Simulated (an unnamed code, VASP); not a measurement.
**Two plane-wave programs on CaSe**

The input POSCAR:

```
CaSe
1.0
    4.8804567548      0.0000000000      0.0000000000
   -2.4402283774      4.2265995317      0.0000000000
    0.0000000000      0.0000000000      5.9217821073
Ca Se
2 2
Direct
    0.3333333333      0.6666666667     -0.0625000000
    0.6666666667      0.3333333333      0.4375000000
    0.3333333333      0.6666666667      0.4375000000
    0.6666666667      0.3333333333      0.9375000000
```

INCAR.step1

```
ALGO     = Normal         # electronic algorithm
EDIFF    = 1E-4           # SCF threshold, eV
ENCUT    = 520            # plane-wave cutoff, eV
GGA      = PE             # functional
ISMEAR   = 0              # smearing method
LASPH    = True           # aspherical terms in the spheres
LCHARG   = False          # write CHGCAR
LREAL    = False          # projectors in reciprocal space
LWAVE    = True           # write WAVECAR
NBANDS   = 24             # bands
NELM     = 80             # most SCF steps
PREC     = Accurate       # precision mode
SIGMA    = 0.01           # smearing width, eV
```

File INCAR.step2:

```
ALGO     = Normal         # electronic algorithm
EDIFF    = 1E-6           # SCF threshold, eV
ENCUT    = 520            # plane-wave cutoff, eV
ISIF     = 2              # what is computed and relaxed
ISMEAR   = 0              # smearing method
ISTART   = 1            
LASPH    = True           # aspherical terms in the spheres
LCHARG   = True           # write CHGCAR
LELF     = True           # ELF
LMIXTAU  = True         
LREAL    = False          # projectors in reciprocal space
LVHAR    = True         
LWAVE    = False          # write WAVECAR
METAGGA  = R2SCAN         # meta-GGA
NBANDS   = 24             # bands
NELM     = 80             # most SCF steps
PREC     = Accurate       # precision mode
SIGMA    = 0.01           # smearing width, eV
```

File KPOINTS:

```
k-points
0
Gamma
  6 6 4
```

Input for the unnamed code:

```yaml
crystal:
  lattice:
    - [4.8804567548, 0.0, 0.0]
    - [-2.4402283774, 4.2265995317, 0.0]
    - [0.0, 0.0, 5.9217821073]
  atoms:
    - { symbol: Ca, position: [0.3333333333, 0.6666666667, -0.0625] }
    - { symbol: Ca, position: [0.6666666667, 0.3333333333, 0.4375] }
    - { symbol: Se, position: [0.3333333333, 0.6666666667, 0.4375] }
    - { symbol: Se, position: [0.6666666667, 0.3333333333, 0.9375] }
kpoints:
  mp_grid: { grid: [6, 6, 4] }
  band_path:
    path:
      - [0.0, 0.0, 0.0]
      - [0.5, 0.0, 0.0]
      - [0.3333333333, 0.3333333333, 0.0]
      - [0.0, 0.0, 0.5]
      - [0.5, 0.0, 0.5]
      - [0.3333333333, 0.3333333333, 0.5]
    npoints: 1
hamiltonian:
  xc: r2scan
scf:
  occupations: { method: fixed }
  n_extra_bands: 5
output:
  forces: true
  stress: true
  eigenvalues: true
  write_density: true
  write_potential: true
  elf: true
  volumetric_format: npy
```

Change from the starting cell: epitaxial_xy strain -2.5%.

Alike in both runs: task single point; functional r2SCAN; k mesh 6 × 6 × 4; no spin polarisation.

|  | VASP | unnamed code |
| --- | --- | --- |
| version | VASP 6.6.1 | unnamed code |
| potentials or method | VASP PAW PBE potentials, release 64 (Ca_sv, Se) | plane waves, PAW |
| plane-wave cutoff (eV) | 520 | 500 |
| occupations | gaussian, width 0.01 eV | fixed |
| valence electrons in the cell | 32 | 52 |

VASP gave:

| Item | Value |
| --- | --- |
| gap on the k mesh at the Fermi level (eV) | 2.79 |
| pressure (GPa) | 2.1 |
| traceless stress, the component that is largest in VASP (GPa) | -1.87 |

**Question.** What did the unnamed code give for the same quantities?

**Answer.** gap on the k mesh at the Fermi level (eV): 2.80; pressure (GPa): 1.8; traceless stress, the component that is largest in VASP (GPa): -1.82.

VASP's potentials were made for PBE, not for r2SCAN. VASP's potentials hold 32 valence electrons a cell and the unnamed code's 52, so a difference there can come from the potentials and not from the codes.

Time and hardware:

|  | unnamed code | VASP |
| --- | --- | --- |
| wall time | 16 s | not given |
| run on | 2 threads | 1 core |
| processor | not recorded | AMD EPYC 9R45 (Zen 5) |
| launch command | `dft run input.yaml --threads 2 --pin off --max-ram 2211MiB --backend cpu --events-out ev --progress --plain --runs-dir out` | `mpirun -np 1 vasp_std > vasp.out` |

Each run was timed once on a shared host, so it is rough. A time includes anything else that the run computed. The unnamed code was a development build.
